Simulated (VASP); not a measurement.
# BiO (R3m) in VASP: a series of runs, part 2 of 2

VASP 6.6.1.

## 4. Single point, PBE

This run uses another cell than the first one, of 21.76 Å³/atom, 1.071 times its volume.

File INCAR:

```
SYSTEM = BiO
ALGO     = Normal         ! electronic algorithm
EDIFF    = 1E-6           ! SCF threshold, eV
ENCUT    = 600            ! plane-wave cutoff, eV
GGA      = PE             ! functional
GGA_COMPAT= .FALSE.      
ISIF     = 2              ! what is computed and relaxed
ISMEAR   = -1             ! smearing method
LASPH    = .TRUE.         ! aspherical terms in the spheres
LCHARG   = .FALSE.        ! write CHGCAR
LREAL    = .FALSE.        ! projectors in reciprocal space
LWAVE    = .FALSE.        ! write WAVECAR
NBANDS   = 18             ! bands
NELM     = 120            ! most SCF steps
PREC     = Accurate       ! precision mode
SIGMA    = 0.05           ! smearing width, eV
```

File KPOINTS:

```
k-points
0
G
  8 8 8
  0 0 0
```

File POSCAR:

```
BiO
1.0
    1.9977996811      1.1534301837      3.1482783234
   -1.9977996811      1.1534301837      3.1482783234
    0.0000000000     -2.3068603674      3.1482783234
Bi O
1 1
Direct
    0.0086577413      0.0086577413      0.0086577413
    0.2663422587      0.2663422587      0.2663422587
```

Potentials or basis: VASP PAW PBE potentials, release 64 (Bi_d, O).

On the command line:

```sh
$ cat potpaw_PBE.64/Bi_d/POTCAR potpaw_PBE.64/O/POTCAR > POTCAR
$ mpirun -np 1 vasp_std > vasp.out
```

OUTCAR:

```text
SYSTEM = BiO
   EDIFF = 1E-6
   ENCUT = 600
   GGA = PE
   ISIF = 2
   ISMEAR = -1
   LASPH = .TRUE.
   LREAL = .FALSE.
   NELM = 120
   PREC = Accurate

 ion  position               nearest neighbor table
   1  0.009  0.009  0.009-   2 2.41   2 2.41   2 2.41   2 2.43
   2  0.266  0.266  0.266-   1 2.41   1 2.41   1 2.41   1 2.43

  LATTYP: Found a trigonal (rhomboedric) cell.
 ALAT       =     3.9029810602
 COS(alpha) =     0.4759882963

  Lattice vectors:

 A1 = (   1.9977996811,   1.1534301837,   3.1482783234)
 A2 = (  -1.9977996811,   1.1534301837,   3.1482783234)
 A3 = (   0.0000000000,  -2.3068603674,   3.1482783234)

Analysis of symmetry for initial positions (statically):
=====================================================================
 Subroutine PRICEL returns:
 Original cell was already a primitive cell.

 Routine SETGRP: Setting up the symmetry group for a
 trigonal (rhombohedral) supercell.

 Subroutine GETGRP returns: Found  6 space group operations
 (whereof  6 operations were pure point group operations)
 out of a pool of 12 trial point group operations.
[... 158 lines left out ...]
  free energy    TOTEN  =        -9.90327863 eV

  energy without entropy =       -9.89214391  energy(sigma->0) =       -9.89771127

 E-fermi :   6.6366     XC(G=0):  -9.7399

 val. band max:        6.5839086342   @ k =   0.3750   0.1250   0.0000
 cond. band min:       6.6746997791   @ k =   0.3750   0.3750   0.2500
 fundamental gap:      0.0907911449
 Fermi energy:         6.6365647225

 k-point     1 :       0.0000    0.0000    0.0000
  band No.  band energies     occupation
      1     -17.2688      2.00000
      2     -17.2688      2.00000
      3     -17.2546      2.00000
      4     -17.2342      2.00000
      5     -17.2342      2.00000
      6     -13.0145      2.00000
[... 481 lines left out ...]
      5     -17.2146      2.00000
      6     -12.5447      2.00000
[... 10 lines left out ...]
     17      18.3198      0.00000
     18      20.2186      0.00000

 [... further k-points ...]

------------------------ aborting loop because EDIFF is reached ----------------------------------------

  FORCE on cell =-STRESS in cart. coord.  units (eV):
  Direction    XX          YY          ZZ          XY          YZ          ZX
  --------------------------------------------------------------------------------------
  -------------------------------------------------------------------------------------
  Total       -0.0082183     -0.0082183     -0.0015080      0.0000000      0.0000000      0.0000000
  in kB       -0.3024998     -0.3024998     -0.0555062      0.0000000      0.0000000      0.0000000
  external PRESSURE =      -0.2201686 kB  Pullay stress =       0.0000000 kB

 VOLUME and BASIS-vectors are now :
 -----------------------------------------------------------------------------
  energy-cutoff  :      600.00
  volume of cell :       43.53
      direct lattice vectors                 reciprocal lattice vectors
     1.997799681  1.153430184  3.148278323     0.250275343  0.144496537  0.105877975
    -1.997799681  1.153430184  3.148278323    -0.250275343  0.144496537  0.105877975
     0.000000000 -2.306860367  3.148278323     0.000000000 -0.288993073  0.105877975

 POSITION                                       TOTAL-FORCE (eV/Angst)
 -----------------------------------------------------------------------------------
      0.00000      0.00000      0.08177         0.000000     -0.000000      0.001405
      0.00000      0.00000      2.51556         0.000000      0.000000     -0.001405
 -----------------------------------------------------------------------------------
    total drift:                                0.000000      0.000000      0.000371

  FREE ENERGIE OF THE ION-ELECTRON SYSTEM (eV)
  ---------------------------------------------------
  free  energy   TOTEN  =        -9.9032786278 eV

  energy  without entropy=       -9.8921439097  energy(sigma->0) =       -9.89771127
```

It took 72 s on 1 thread of Intel Xeon 8259CL, shared host; peak memory 0.21 GiB.

Results:

```yaml
Free_energy: -9.9033 eV
Pressure: 0.0 GPa
```

Caveat: spin-orbit coupling is left out, which moves the levels of the heavy elements; an odd number of electrons without spin polarisation forces a metal; a magnetic or distorted state may lie lower.

## 5. Single point, PBE

This run uses another cell than the first one, of 21.76 Å³/atom, 1.071 times its volume.

File INCAR:

```
ALGO = Normal ; EDIFF = 1E-6
ENCUT = 600 ; GGA = PE
GGA_COMPAT = False ; ISIF = 2
ISMEAR = -1 ; LASPH = True
LCHARG = False ; LREAL = False
LWAVE = False ; NBANDS = 18
NELM = 120 ; PREC = Accurate
SIGMA = 0.05
```

File KPOINTS:

```
k-points
0
Gamma
  8 8 8
```

POSCAR is that of step 4.

Potentials or basis: VASP PAW PBE potentials, release 64 (Bi_d, O).

On the command line:

```sh
$ cat potpaw_PBE.64/Bi_d/POTCAR potpaw_PBE.64/O/POTCAR > POTCAR
$ mpirun -np 1 vasp_std > vasp.out
```

OUTCAR:

```text
EDIFF = 1E-6
   ENCUT = 600
   GGA = PE
   ISIF = 2
   ISMEAR = -1
   LASPH = True
   LREAL = False
   NELM = 120
   PREC = Accurate

 ion  position               nearest neighbor table
   1  0.009  0.009  0.009-   2 2.41   2 2.41   2 2.41   2 2.43
   2  0.266  0.266  0.266-   1 2.41   1 2.41   1 2.41   1 2.43

  LATTYP: Found a trigonal (rhomboedric) cell.
 ALAT       =     3.9029810602
 COS(alpha) =     0.4759882963

  Lattice vectors:

 A1 = (   1.9977996811,   1.1534301837,   3.1482783234)
 A2 = (  -1.9977996811,   1.1534301837,   3.1482783234)
 A3 = (   0.0000000000,  -2.3068603674,   3.1482783234)

Analysis of symmetry for initial positions (statically):
=====================================================================
 Subroutine PRICEL returns:
 Original cell was already a primitive cell.

 Routine SETGRP: Setting up the symmetry group for a
 trigonal (rhombohedral) supercell.

 Subroutine GETGRP returns: Found  6 space group operations
 (whereof  6 operations were pure point group operations)
 out of a pool of 12 trial point group operations.

The static configuration has the point symmetry C_3v.

Analysis of symmetry for dynamics (positions and initial velocities):
=====================================================================
 Subroutine PRICEL returns:
 Original cell was already a primitive cell.

 Routine SETGRP: Setting up the symmetry group for a
 trigonal (rhombohedral) supercell.

 Subroutine GETGRP returns: Found  6 space group operations
 (whereof  6 operations were pure point group operations)
 out of a pool of 12 trial point group operations.

The dynamic configuration has the point symmetry C_3v.

 Subroutine INISYM returns: Found  6 space group operations
 (whereof  6 operations are pure point group operations),
 and found     1 'primitive' translations

----------------------------------------------------------------------------------------

[... 103 lines left out ...]
   NELECT =      21.0000    total number of electrons
   NUPDOWN=      -1.0000    fix difference up-down
   EMIN   =  10.00;   EMAX   =-10.00  energy-range for DOS
   EFERMI =   0.00;   METHOD = LEGACY
   ISMEAR =    -1;   SIGMA  =   0.05  broadening in eV -4-tet -1-fermi 0-gaus
   EFERMI_NEDOS =   21; number of points for ismear=-14 and -15
   IALGO  =     38    algorithm
   IMIX   =      4    mixing-type and parameters
     AMIX     =   0.40;   BMIX     =  1.00
     AMIX_MAG =   1.60;   BMIX_MAG =  1.00
  volume/ion in A,a.u.               =      21.76       146.87
  Fermi-wavevector in a.u.,A,eV,Ry     =   1.283981  2.426373 22.430676  1.648608
  Thomas-Fermi vector in A             =   2.416202
   LORBIT       =      0    0 simple, 1 ext, 2 COOP (PROOUT), +10 PAW based schemes
   GGA     = PE    functional components
   LHFCALC =     F    Hartree Fock is set to
   AEXX    =    0.0000 exact exchange contribution
   IVDW    =     0    specifies the selected vdW correction
   LEPSILON=     F    determine dielectric tensor
   LRPA    =     F    only Hartree local field effects (RPA)
 non-spin polarized calculation
  energy-cutoff  :      600.00
  volume of cell :       43.53
 maximum number of plane-waves:      1462
   NGX = 15   NGY = 15   NGZ = 15

 number of electron      20.9999999 magnetization

 Free energy of the ion-electron system (eV)
  ---------------------------------------------------
  ext. energy  EPLUGINS =         0.00000000
  ---------------------------------------------------
  free energy    TOTEN  =        -9.90327863 eV

  energy without entropy =       -9.89214391  energy(sigma->0) =       -9.89771127

 E-fermi :   6.6366     XC(G=0):  -9.7399

 val. band max:        6.5839086342   @ k =   0.3750   0.1250   0.0000
 cond. band min:       6.6746997791   @ k =   0.3750   0.3750   0.2500
 fundamental gap:      0.0907911449
 Fermi energy:         6.6365647225

 k-point     1 :       0.0000    0.0000    0.0000
  band No.  band energies     occupation
      1     -17.2688      2.00000
      2     -17.2688      2.00000
      3     -17.2546      2.00000
      4     -17.2342      2.00000
      5     -17.2342      2.00000
      6     -13.0145      2.00000
[... 481 lines left out ...]
      5     -17.2146      2.00000
      6     -12.5447      2.00000
[... 10 lines left out ...]
     17      18.3198      0.00000
     18      20.2186      0.00000

 [... further k-points ...]
[... 5 lines left out ...]
  --------------------------------------------------------------------------------------
  -------------------------------------------------------------------------------------
  Total       -0.0082183     -0.0082183     -0.0015080      0.0000000      0.0000000      0.0000000
  in kB       -0.3024998     -0.3024998     -0.0555062      0.0000000      0.0000000      0.0000000
  external PRESSURE =      -0.2201686 kB  Pullay stress =       0.0000000 kB

 VOLUME and BASIS-vectors are now :
 -----------------------------------------------------------------------------
  energy-cutoff  :      600.00
  volume of cell :       43.53
      direct lattice vectors                 reciprocal lattice vectors
     1.997799681  1.153430184  3.148278323     0.250275343  0.144496537  0.105877975
    -1.997799681  1.153430184  3.148278323    -0.250275343  0.144496537  0.105877975
     0.000000000 -2.306860367  3.148278323     0.000000000 -0.288993073  0.105877975

 POSITION                                       TOTAL-FORCE (eV/Angst)
 -----------------------------------------------------------------------------------
      0.00000      0.00000      0.08177         0.000000     -0.000000      0.001405
      0.00000      0.00000      2.51556         0.000000      0.000000     -0.001405
 -----------------------------------------------------------------------------------
    total drift:                                0.000000      0.000000      0.000371

  FREE ENERGIE OF THE ION-ELECTRON SYSTEM (eV)
  ---------------------------------------------------
  free  energy   TOTEN  =        -9.9032786278 eV

  energy  without entropy=       -9.8921439097  energy(sigma->0) =       -9.89771127
```

OSZICAR:

```text
N       E                     dE             d eps       ncg     rms          rms(c)
DAV:   1     0.196296391551E+03    0.19630E+03   -0.11689E+04  2350   0.145E+03
DAV:   2     0.580898674179E+01   -0.19049E+03   -0.18335E+03  2440   0.391E+02
DAV:   3    -0.116424003161E+02   -0.17451E+02   -0.17299E+02  2820   0.116E+02
DAV:   4    -0.120457790801E+02   -0.40338E+00   -0.40280E+00  2786   0.187E+01
DAV:   5    -0.120592665353E+02   -0.13487E-01   -0.13486E-01  3254   0.324E+00    0.883E+00
DAV:   6    -0.102898056594E+02    0.17695E+01   -0.17118E+01  3298   0.357E+01    0.551E+00
DAV:   7    -0.991902465678E+01    0.37078E+00   -0.29098E+00  2718   0.913E+00    0.145E+00
DAV:   8    -0.993949418732E+01   -0.20470E-01   -0.45347E-01  2502   0.498E+00    0.143E+00
DAV:   9    -0.990320305609E+01    0.36291E-01   -0.59359E-02  2514   0.183E+00    0.175E-01
DAV:  10    -0.990388491689E+01   -0.68186E-03   -0.84083E-03  2568   0.577E-01    0.223E-01
DAV:  11    -0.990328012500E+01    0.60479E-03   -0.19145E-03  2550   0.264E-01    0.298E-02
DAV:  12    -0.990327972781E+01    0.39719E-06   -0.84405E-05  2664   0.602E-02    0.148E-02
DAV:  13    -0.990327843201E+01    0.12958E-05   -0.85232E-06  2628   0.249E-02    0.405E-03
DAV:  14    -0.990327862777E+01   -0.19576E-06   -0.36108E-06  2108   0.114E-02
   1 F= -.99032786E+01 E0= -.98977113E+01  d E =-.111347E-01
```

stdout:

```text
POSCAR found type information on POSCAR BiO
 POSCAR found :  2 types and       2 ions
 scaLAPACK will be used
 LDA part: xc-table for (Slater+PW92), standard interpolation
 POSCAR, INCAR and KPOINTS ok, starting setup
 FFT: planning ... GRIDC
 FFT: planning ... GRID_SOFT
 FFT: planning ... GRID
 WAVECAR not read
 entering main loop
```

Run time: 71 s. Hardware: 1 thread of Intel Xeon 8259CL, shared host; peak memory 0.21 GiB.

What came out:

| Quantity | Value |
| --- | --- |
| Free energy | -9.9033 eV |
| Pressure | 0.0 GPa |

Levels at points of the mesh, in eV from the Fermi level:
| k point | band 7 | band 8 | band 9 | band 10 | band 11 | band 12 | band 13 | band 14 |
| --- | --- | --- | --- | --- | --- | --- | --- | --- |
| (0.00, 0.00, 0.00) | -10.38 | -4.35 | -4.35 | -4.16 | 2.06 | 2.06 | 2.31 | 5.28 |
| (0.50, 0.00, 0.00) | -11.48 | -4.86 | -4.71 | -4.64 | 0.19 | 2.47 | 2.69 | 6.55 |
| (0.50, 0.50, 0.00) | -11.54 | -5.71 | -5.49 | -2.73 | -2.04 | 3.14 | 3.17 | 4.50 |
| (0.50, 0.50, 0.50) | -11.19 | -5.07 | -4.87 | -4.87 | 0.35 | 2.30 | 2.30 | 6.32 |

Caveat: spin-orbit coupling is left out, which moves the levels of the heavy elements; an odd number of electrons without spin polarisation forces a metal; a magnetic or distorted state may lie lower.

## 6. Summary

```tsv
level	potentials or basis	cell	gap on the mesh (eV)	pressure (GPa)
LDA	VASP PAW LDA potentials, release 64 (Bi_d, O)	a = 3.796 Å, angles 62.3°, 2 atoms	none	0.2
PBEsol	VASP PAW PBE potentials, release 64 (Bi_d, O)	a = 3.837 Å, angles 62.0°, 2 atoms	none	0.0
PBE	VASP PAW PBE potentials, release 64 (Bi_d, O)	a = 3.903 Å, angles 61.6°, 2 atoms	none	0.0
```

Alike in all rows: task single point; no spin polarisation; k mesh 8 × 8 × 8; cutoff (eV) 600; smearing fermi-dirac 0.05 eV.

Caveats: spin-orbit coupling is left out, which moves the levels of the heavy elements; an odd number of electrons without spin polarisation forces a metal; a magnetic or distorted state may lie lower; the PAW data sets were made with another functional, which shifts forces and pressure a little (some runs).

Total energies depend on the potentials used, so only differences within one code and one set of settings carry meaning.
